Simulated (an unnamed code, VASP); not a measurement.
Given: the input of a run of the unnamed code on CuO.

The input input.yaml:

```yaml
crystal:
  lattice:
    - [2.375503953, -1.7359471401, 0.0]
    - [2.375503953, 1.7359471401, 0.0]
    - [-0.8718742338, 0.0, 5.1260186872]
  atoms:
    - { symbol: Cu, position: [0.0032, 0.4968, 0.0] }
    - { symbol: Cu, position: [0.4968, 0.0032, 0.5] }
    - { symbol: O, position: [0.5714, 0.4056, 0.2537] }
    - { symbol: O, position: [0.4056, 0.5714, 0.7537] }
hamiltonian:
  xc: blyp
  pseudopotentials: { kind: paw }
kpoints:
  mp_grid: { grid: [10, 10, 5] }
scf:
  occupations: { method: fermi_dirac, width: 0.05 }
output:
  forces: true
  stress: true
  eigenvalues: true
```

Potentials or basis: unnamed-code PAW.

Run with:

```sh
$ dft run input.yaml --threads 2 --pin off --max-ram 5632MiB --backend cpu --events-out ev --progress --plain --runs-dir out
```

Task: Set up the same calculation for VASP 6.6.1. Potentials there: VASP PAW PBE potentials, release 64 (Cu_sv_GW, O).

Result: As run (the cutoff follows the program's own potentials):

The input INCAR:

```
PREC = Accurate ; ENCUT = 820
EDIFF = 1E-6 ; ISMEAR = -1
SIGMA = 0.05 ; LREAL = False
LASPH = True ; NELM = 120
ALGO = Normal ; ISIF = 2
LWAVE = False ; LCHARG = False
GGA = B5 ; ALDAX = 1.0
AGGAX = 1.0 ; AGGAC = 1.0
ALDAC = 0.0 ; NBANDS = 33
GGA_COMPAT = False
```

KPOINTS

```
regular mesh
0
Gamma
  10 10 5
```

Contents of POSCAR:

```
CuO
1.0
    2.3755039530     -1.7359471401      0.0000000000
    2.3755039530      1.7359471401      0.0000000000
   -0.8718742338      0.0000000000      5.1260186872
Cu O
2 2
Direct
    0.0032000000      0.4968000000      0.0000000000
    0.4968000000      0.0032000000      0.5000000000
    0.5714000000      0.4056000000      0.2537000000
    0.4056000000      0.5714000000      0.7537000000
```

Potentials or basis: VASP PAW PBE potentials, release 64 (Cu_sv_GW, O).

Run with:

```bash
$ cat potpaw_PBE.64/Cu_sv_GW/POTCAR potpaw_PBE.64/O/POTCAR > POTCAR
$ mpirun -np 1 vasp_std > vasp.out
```

Both were run:

|  | VASP | unnamed code | unnamed code less VASP |
| --- | --- | --- | --- |
| gap on the k mesh at the Fermi level (eV) | none | none | - |
| pressure (GPa) | 4.7 | 5.2 | +0.53 |
| traceless stress, the component that is largest in VASP (GPa) | 1.82 | 2.04 | +0.219 |
| rms of the force components (eV/Å) | 0.408 | 0.397 | -0.0106 |

VASP's potentials were made for PBE, not for BLYP. Atom by atom the forces differ by 0.019 eV/Å (rms over components). A gap of «none» marks a metal or a gap that the smearing closes. The functional is the same, so the differences come from potentials, cutoffs and numerics.

How long it took:

- unnamed code: 8.4 s of wall time on 2 threads of an Arm Neoverse V1, started by `dft run input.yaml --threads 2 --pin off --max-ram 5632MiB --backend cpu --events-out ev --progress --plain --runs-dir out`.

Each time is that of a single run on a host shared with other jobs, which can slow it. A time includes anything else that the run computed. The unnamed code was a development build.
